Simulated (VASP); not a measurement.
# Hf32HO64 (a cell with a defect) in VASP: notebook

Runs on Hf32HO64 (a cell with a defect). Level: PBE. Tasks: single point.

Program: VASP 6.6.1. These are calculated values, not measurements. Logs are shortened: lines on timing, memory, paths and dates and some standing lists are left out, and cuts for length are marked.

## 1. The cell of the first run

The cell holds a defect, 97 atoms: a = 10.196 Å, b = 10.196 Å, c = 10.529 Å, α = 90.00°, β = 90.00°, γ = 90.00°.

## 2. Single point, PBE

Input file INCAR:

```
SYSTEM = Hf32HO64
PREC = Accurate
ENCUT = 520
EDIFF = 1E-6
ISMEAR = -1
SIGMA = 0.01
LREAL = Auto
LASPH = .True.
NELM = 120
ALGO = Normal
ISIF = 2
LWAVE = .False.
LCHARG = .False.
GGA = PE
NELECT = 706.0
NBANDS = 406
GGA_COMPAT = .False.
```

Input file KPOINTS:

```
Automatic mesh
0
Gamma
  1 1 1
  0 0 0
```

Input file POSCAR:

```
Hf32HO64
1.0
    7.2095496100      7.2095496100      0.0000000000
   -7.2095496100      7.2095496100      0.0000000000
    0.0000000000      0.0000000000     10.5294135800
Hf O H
32 64 1
Direct
   -0.0124052826      0.2613928195      0.2534634982
    0.2449830566      0.0053958294      0.2572341735
    0.0018619055      0.0046368361      0.0098711100
    0.2453897394      0.2558712541      0.0017792064
   -0.0056228200      0.2369379632      0.7545887470
    0.2257103547     -0.0137663246      0.7371410517
   -0.0246820550      0.0027401850      0.4977769142
    0.2296221109      0.2512022384      0.4893408318
   -0.0123857252      0.7644231329      0.2559795927
    0.2525496874      0.5050760029      0.2575096874
    0.0153404867      0.5051642886      0.0151120477
    0.2457157653      0.7649620709     -0.0016647651
    0.0003012671      0.7320522481      0.7607588912
    0.2368045984      0.4841007676      0.7407787661
   -0.0187297414      0.5049029686      0.5037630975
    0.2254859995      0.7490579568      0.4872457484
    0.4939399398      0.2652803023      0.2424869135
    0.7354894254      0.0125692318      0.2383185902
    0.4968924820     -0.0000148414      0.0036142564
    0.7482130357      0.2542404310     -0.0192973710
    0.4851917511      0.2454093661      0.7588359921
    0.7363702710     -0.0106479606      0.7284954610
    0.4774601308     -0.0180471052      0.5132324758
    0.7247461052      0.2586024233      0.4857553520
    0.5048676681      0.7655893639      0.2570652183
    0.7478813229      0.5025923526      0.2267659050
    0.5008817049      0.5001070379      0.0053020047
    0.7480931947      0.7568205082     -0.0249800236
    0.4833774908      0.7521605778      0.7652455608
    0.7384964787      0.4864093029      0.7340480969
    0.4852909945      0.4948449894      0.5157454362
    0.7168726591      0.7540226913      0.4813269952
    0.1224171478      0.1402969055      0.3420853377
    0.3594369469      0.3546689652      0.3523856264
    0.1152207204      0.3895877901      0.4001918975
    0.3584258573      0.1066554836      0.4171645426
    0.1268138857      0.3689826888      0.1535626830
    0.3830366180      0.1194349920      0.1662006138
    0.1391269988      0.1158169435      0.0980785864
    0.3744278278      0.3735570383      0.1008379044
    0.1351010192      0.1256019514      0.8492326692
    0.3694859102      0.3868674398      0.8548860705
    0.1185941628      0.3739877865      0.8978251190
    0.3934327598      0.1482386637      0.9207876513
    0.1098482628      0.3612860221      0.6468331734
    0.3843088889      0.0967773353      0.6713377669
    0.1273423514      0.1112159626      0.5950106293
    0.3596186503      0.3566079213      0.6050514543
    0.1289113815      0.6444534335      0.3355210595
    0.3588743597      0.8618272758      0.3572224580
    0.1130371582      0.8891180929      0.3974922220
    0.3426859698      0.5944195868      0.4244459548
    0.1303034934      0.8678452661      0.1492407899
    0.4240069998      0.5995056188      0.1866858952
    0.1719447909      0.6061362688      0.0918520289
    0.3802593294      0.8694817068      0.1081247300
    0.1483738316      0.6275973875      0.8504382444
    0.3584667753      0.8878930511      0.8574385393
    0.1098683056      0.8743741761      0.8955936557
    0.4042563902      0.6551232401      0.9315508338
    0.0962042066      0.8646007500      0.6428798668
    0.3984344592      0.5962656799      0.6774050564
    0.1339028167      0.6109192999      0.5993816229
    0.3496542276      0.8534353507      0.6104543193
    0.6345879074      0.1588970271      0.3279440943
    0.8694045175      0.3958903336      0.3425231588
    0.6112954676      0.4015571231      0.3859013581
    0.8763647997      0.1505864525      0.4067194215
    0.6256249341      0.3698125603      0.1350633622
    0.8858292606      0.1196941621      0.1528922753
    0.6334081527      0.1205743142      0.0835953487
    0.8776367238      0.3690976058      0.0894990013
    0.6349196202      0.1331651146      0.8319002700
    0.8617379498      0.3600117400      0.8358817833
    0.6196446715      0.3826243176      0.8892214109
    0.8830329694      0.1196141294      0.9049374809
    0.6085208144      0.3571309082      0.6411471967
    0.8798080800      0.1122397436      0.6562053952
    0.6270913226      0.1062708548      0.5761972359
    0.8555070474      0.3727022693      0.5868651614
    0.6741589646      0.6660508298      0.3057572937
    0.8730210402      0.9049348230      0.3334049872
    0.6183125495      0.9127769911      0.3813409901
    0.8935010297      0.6611812468      0.4229931673
    0.6294696265      0.8719915723      0.1350660214
    0.9146554718      0.6034114800      0.1676950940
    0.6628913398      0.6040463324      0.0669444689
    0.8832895735      0.8604100583      0.0855498735
    0.6433353331      0.6409526600      0.8236390312
    0.8556647549      0.8586148698      0.8256427515
    0.6125333397      0.8837663716      0.8886337239
    0.8972077106      0.6268395038      0.9150929372
    0.6021634131      0.8591377180      0.6407728169
    0.8929647271      0.6003207876      0.6688012534
    0.6532360903      0.5907990416      0.5753765824
    0.8391788430      0.8834166965      0.5767563363
    0.5213131476      0.7258026206      0.4527276817
```

Potentials or basis: VASP PAW PBE potentials, release 64 (Hf_pv, O, H).

Launch:

```console
$ cat potpaw_PBE.64/Hf_pv/POTCAR potpaw_PBE.64/O/POTCAR potpaw_PBE.64/H/POTCAR > POTCAR
$ mpirun -np 1 vasp_gam > vasp.out
```

OUTCAR:

```text
SYSTEM = Hf32HO64
   PREC = Accurate
   ENCUT = 520
   EDIFF = 1E-6
   ISMEAR = -1
   LREAL = Auto
   LASPH = .True.
   NELM = 120
   ISIF = 2
   GGA = PE
   NELECT = 706.0

 ion  position               nearest neighbor table
   1  0.988  0.261  0.253-  66 2.05  33 2.07  70 2.07  37 2.08  68 2.27  72 2.33  35 2.41  39 2.70
                            26 3.48   8 3.50  11 3.54  18 3.62  15 3.62  24 3.63   3 3.67  10 3.67
   2  0.245  0.005  0.257-  33 2.06  38 2.06  50 2.14  53 2.15  36 2.29  39 2.29  51 2.32  56 2.51
                             8 3.50  16 3.57   9 3.59   3 3.60  23 3.60  25 3.61  12 3.67  17 3.67
   3  0.002  0.005  0.010-  76 2.02  39 2.03  88 2.06  59 2.10  70 2.25  53 2.41  41 2.50  90 2.86
                            12 3.49   4 3.57   9 3.57   5 3.58   2 3.60  18 3.63  28 3.64  20 3.64
   4  0.245  0.256  0.002-  44 2.05  39 2.06  40 2.06  43 2.08  37 2.31  41 2.37  42 2.40  38 2.63
                            11 3.46  21 3.54   3 3.57  17 3.59  14 3.60  27 3.60   5 3.66  19 3.66
   5  0.994  0.237  0.755-  78 2.01  74 2.03  45 2.07  41 2.08  76 2.29  43 2.41  47 2.51  80 2.65
                            20 3.46   6 3.48  14 3.53   3 3.58   7 3.61  30 3.65   4 3.66  22 3.66
   6  0.226  0.986  0.737-  41 2.07  61 2.07  46 2.09  58 2.11  47 2.21  64 2.28  59 2.34  13 3.47
                             5 3.48  23 3.49  29 3.56  12 3.56  16 3.57   7 3.59   3 3.67  21 3.75
   7  0.975  0.003  0.498-  96 2.02  68 2.05  51 2.10  47 2.16  78 2.23  82 2.25  61 2.42  33 2.63
                            22 3.44   9 3.52   6 3.59   5 3.61   8 3.63  16 3.63  24 3.65  32 3.66
   8  0.230  0.251  0.489-  35 2.06  47 2.09  48 2.10  36 2.12  33 2.21  34 2.22  45 2.35   1 3.50
                             2 3.50  14 3.56  10 3.57  31 3.61  15 3.62   7 3.63   5 3.68  23 3.74
   9  0.988  0.764  0.256-  82 2.02  86 2.03  49 2.07  53 2.12  84 2.26  88 2.30  51 2.34  16 3.44
[... 96 lines left out ...]
  82  0.873  0.905  0.333-   9 2.02  18 2.04   7 2.25  32 2.71
  83  0.618  0.913  0.381-  23 2.12  18 2.17  32 2.18  25 2.30
  84  0.894  0.661  0.423-  15 2.02  32 2.13   9 2.26
  85  0.629  0.872  0.135-  18 2.10  25 2.11  19 2.33  28 2.38
  86  0.915  0.603  0.168-   9 2.03  26 2.08  11 2.15
  87  0.663  0.604  0.067-  28 2.03  27 2.07  26 2.16
  88  0.883  0.860  0.086-   3 2.06  28 2.09   9 2.30  18 2.70
  89  0.643  0.641  0.824-  30 2.08  29 2.08  28 2.25  27 2.80
  90  0.856  0.859  0.826-  22 2.07  13 2.08  28 2.18   3 2.86
  91  0.613  0.884  0.889-  19 2.06  28 2.10  29 2.29  22 2.37
  92  0.897  0.627  0.915-  11 2.02  28 2.11  13 2.21  30 2.88
  93  0.602  0.859  0.641-  29 2.09  22 2.12  23 2.23  32 2.31
  94  0.893  0.600  0.669-  13 1.98  30 2.07  15 2.19
  95  0.653  0.591  0.575-  32 2.04  31 2.07  30 2.16
  96  0.839  0.883  0.577-   7 2.02  32 2.07  22 2.20
  97  0.521  0.726  0.453-  32 2.04  25 2.11

  LATTYP: Found a simple tetragonal cell.
 ALAT       =    10.1958428371
 C/A-ratio  =     1.0327163481

  Lattice vectors:

 A1 = (   7.2095496100,   7.2095496100,   0.0000000000)
 A2 = (  -7.2095496100,   7.2095496100,   0.0000000000)
 A3 = (   0.0000000000,   0.0000000000,  10.5294135800)

Analysis of symmetry for initial positions (statically):
=====================================================================
 Subroutine PRICEL returns:
 Original cell was already a primitive cell.

 Routine SETGRP: Setting up the symmetry group for a
 simple tetragonal supercell.

 Subroutine GETGRP returns: Found  1 space group operations
 (whereof  1 operations were pure point group operations)
 out of a pool of 16 trial point group operations.

The static configuration has the point symmetry C_1 .

Analysis of symmetry for dynamics (positions and initial velocities):
=====================================================================
 Subroutine PRICEL returns:
 Original cell was already a primitive cell.

 Routine SETGRP: Setting up the symmetry group for a
[... 256 lines left out ...]
   ICHARG =      2    charge: 1-file 2-atom 10-const
[... 15 lines left out ...]
   TEBEG  =    0.0;   TEEND  =   0.0 temperature during run
   PSTRESS=    0.0 pullay stress
   NELECT =     706.0000    total number of electrons
   NUPDOWN=      -1.0000    fix difference up-down
   EMIN   =  10.00;   EMAX   =-10.00  energy-range for DOS
   EFERMI =   0.00;   METHOD = LEGACY
   ISMEAR =    -1;   SIGMA  =   0.01  broadening in eV -4-tet -1-fermi 0-gaus
   EFERMI_NEDOS =   21; number of points for ismear=-14 and -15
   IALGO  =     38    algorithm
   IMIX   =      4    mixing-type and parameters
     AMIX     =   0.40;   BMIX     =  1.00
     AMIX_MAG =   1.60;   BMIX_MAG =  1.00
  volume/ion in A,a.u.               =      11.28        76.15
  Fermi-wavevector in a.u.,A,eV,Ry     =   1.414467  2.672956 27.221418  2.000718
  Thomas-Fermi vector in A             =   2.536006
   LORBIT       =      0    0 simple, 1 ext, 2 COOP (PROOUT), +10 PAW based schemes
   GGA     = PE    functional components
   LHFCALC =     F    Hartree Fock is set to
   AEXX    =    0.0000 exact exchange contribution
   IVDW    =     0    specifies the selected vdW correction
   LEPSILON=     F    determine dielectric tensor
   LRPA    =     F    only Hartree local field effects (RPA)
 non-spin polarized calculation
  energy-cutoff  :      520.00
  volume of cell :     1094.59
 maximum number of plane-waves:     14742
 NGX is ok and might be reduce to    80
   NGX = 37   NGY = 37   NGZ = 39

 number of electron     706.0000003 magnetization

 Free energy of the ion-electron system (eV)
  ---------------------------------------------------
  ext. energy  EPLUGINS =         0.00000000
  ---------------------------------------------------
  free energy    TOTEN  =      -967.17337884 eV

  energy without entropy =     -967.17337884  energy(sigma->0) =     -967.17337884

 E-fermi :   4.2415     XC(G=0): -11.5788

 val. band max:        3.9514812347   @ k =   0.0000   0.0000   0.0000
 cond. band min:       7.8173282779   @ k =   0.0000   0.0000   0.0000
 fundamental gap:      3.8658470432
 Fermi energy:         4.2415482819

 k-point     1 :       0.0000    0.0000    0.0000
  band No.  band energies     occupation
      1     -26.3460      2.00000
      2     -26.3428      2.00000
      3     -26.3333      2.00000
      4     -26.3317      2.00000
      5     -26.3224      2.00000
      6     -26.3184      2.00000
[... 357 lines left out ...]
    364       8.2097      0.00000
    365       8.2394      0.00000
 [bands above 365 left out]

------------------------ aborting loop because EDIFF is reached ----------------------------------------

  FORCE on cell =-STRESS in cart. coord.  units (eV):
  Direction    XX          YY          ZZ          XY          YZ          ZX
  --------------------------------------------------------------------------------------
  -------------------------------------------------------------------------------------
  Total       11.6483066      6.5821591     16.4451117      3.1396317      2.2971261      7.2358527
  in kB       17.0499428      9.6344851     24.0711568      4.5955643      3.3623659     10.5913142
  external PRESSURE =      16.9185282 kB  Pullay stress =       0.0000000 kB

 VOLUME and BASIS-vectors are now :
 -----------------------------------------------------------------------------
  energy-cutoff  :      520.00
  volume of cell :     1094.59
      direct lattice vectors                 reciprocal lattice vectors
     7.209549610  7.209549610  0.000000000     0.069352460  0.069352460  0.000000000
    -7.209549610  7.209549610  0.000000000    -0.069352460  0.069352460  0.000000000
     0.000000000  0.000000000 10.529413580     0.000000000  0.000000000  0.094972051

 POSITION                                       TOTAL-FORCE (eV/Angst)
 -----------------------------------------------------------------------------------
      5.23559      9.00464      2.66882        -0.068537     -0.002711     -0.041997
      1.72732      1.80512      2.70852         0.034945     -0.001063      0.049268
     -0.02001      0.04685      0.10394        -0.001884     -0.101371     -0.014885
     -0.07557      3.61387      0.01873        -0.023360      0.008611     -0.041619
      5.46080      8.87723      7.94538        -0.104011     -0.019502      0.020842
     -5.48303      8.73757      7.76166         0.026686      0.066017     -0.097110
[... 89 lines left out ...]
     -0.31893     12.41914      6.07291        -0.075578     -0.001541     -0.028165
     -1.47428      8.99114      4.76696         0.070854      0.016157     -0.077967
 -----------------------------------------------------------------------------------
    total drift:                               -0.002738      0.011685     -0.018694

  FREE ENERGIE OF THE ION-ELECTRON SYSTEM (eV)
  ---------------------------------------------------
  free  energy   TOTEN  =      -967.1733788394 eV

  energy  without entropy=     -967.1733788394  energy(sigma->0) =     -967.17337884
```

It took 31 min on 1 thread of Intel Xeon 8259CL, shared host; peak memory 1.1 GiB.

What came out:

```yaml
Free_energy: -967.1734 eV
Largest_force: 0.369 eV/Å
```

Forces in eV/Å, atoms in the order of the input:
```
Hf  -0.069 -0.003 -0.042
Hf   0.035 -0.001  0.049
Hf  -0.002 -0.101 -0.015
Hf  -0.023  0.009 -0.042
Hf  -0.104 -0.020  0.021
Hf   0.027  0.066 -0.097
Hf  -0.019 -0.077  0.025
Hf   0.019  0.044 -0.060
Hf  -0.001 -0.029  0.108
Hf   0.054  0.022  0.035
Hf   0.003 -0.167  0.142
Hf   0.024  0.025  0.009
Hf  -0.088 -0.077  0.039
Hf   0.063 -0.047 -0.077
Hf  -0.050 -0.129  0.012
Hf  -0.023 -0.064 -0.074
Hf   0.016  0.044 -0.050
Hf   0.008  0.007 -0.069
Hf  -0.096 -0.207  0.094
Hf   0.033  0.055 -0.013
Hf  -0.050 -0.038  0.099
Hf   0.051 -0.005 -0.023
Hf  -0.118 -0.066  0.013
Hf   0.022 -0.013 -0.035
Hf   0.018  0.034  0.004
Hf   0.066  0.069 -0.107
Hf   0.050 -0.095  0.077
Hf   0.049  0.051 -0.112
Hf   0.040  0.011  0.145
Hf   0.007  0.043 -0.027
Hf   0.008 -0.070  0.120
Hf   0.061 -0.008 -0.053
O    0.009  0.077 -0.019
O   -0.037 -0.009 -0.025
O    0.029 -0.023  0.082
O    0.016 -0.025  0.067
O   -0.072  0.014 -0.023
O    0.314 -0.094  0.017
O    0.184 -0.041 -0.167
O    0.002  0.046 -0.005
O   -0.055  0.043 -0.095
O   -0.052 -0.020 -0.057
O    0.001  0.006  0.049
O   -0.003  0.015  0.029
O    0.033  0.024  0.061
O    0.054 -0.047  0.047
O    0.033 -0.039 -0.019
O   -0.009  0.023 -0.027
O   -0.008  0.090  0.002
O    0.042  0.035  0.017
O   -0.019 -0.016  0.035
O   -0.017  0.015  0.016
O   -0.039 -0.008 -0.004
O   -0.063 -0.027  0.013
O   -0.015  0.012 -0.037
O   -0.036  0.046 -0.032
O   -0.099  0.133 -0.151
O   -0.013  0.019  0.025
O    0.014  0.000  0.042
O   -0.053  0.041 -0.035
O    0.060 -0.007  0.078
O    0.020  0.006 -0.002
O    0.015  0.029 -0.004
O   -0.016 -0.019 -0.003
O    0.059  0.145 -0.053
O   -0.009 -0.059  0.076
O    0.020 -0.047  0.034
O   -0.011  0.065  0.080
O   -0.067 -0.003  0.043
O    0.122 -0.037  0.197
O    0.252 -0.069 -0.137
O   -0.045  0.019 -0.055
O   -0.091  0.209 -0.168
O   -0.035 -0.073 -0.059
O   -0.012 -0.033 -0.023
O   -0.058  0.148  0.102
O   -0.032 -0.006 -0.027
O    0.077 -0.028  0.032
O    0.057  0.012 -0.021
O   -0.056 -0.057 -0.068
O   -0.004  0.004  0.009
O   -0.009 -0.077  0.102
O   -0.002 -0.048  0.012
O   -0.005  0.055  0.007
O   -0.092 -0.026  0.077
O   -0.046  0.034 -0.022
O   -0.043 -0.012 -0.011
O   -0.059 -0.012 -0.024
O   -0.051  0.058 -0.119
O   -0.029 -0.019  0.010
O    0.026 -0.036  0.014
O   -0.098  0.306  0.181
O   -0.044  0.024 -0.013
O    0.064  0.010  0.019
O   -0.003 -0.025 -0.060
O   -0.076 -0.002 -0.028
H    0.071  0.016 -0.078
```

Caveat: the k points lie up to 0.62 Å⁻¹ apart; the cell carries a net charge on a neutralising background, which shifts energy and pressure; the cell is charged against a uniform background, so pressure and absolute levels hang on convention; spin-orbit coupling is left out, which moves the levels of the heavy elements.

(Part 1 of 2 ends here.)
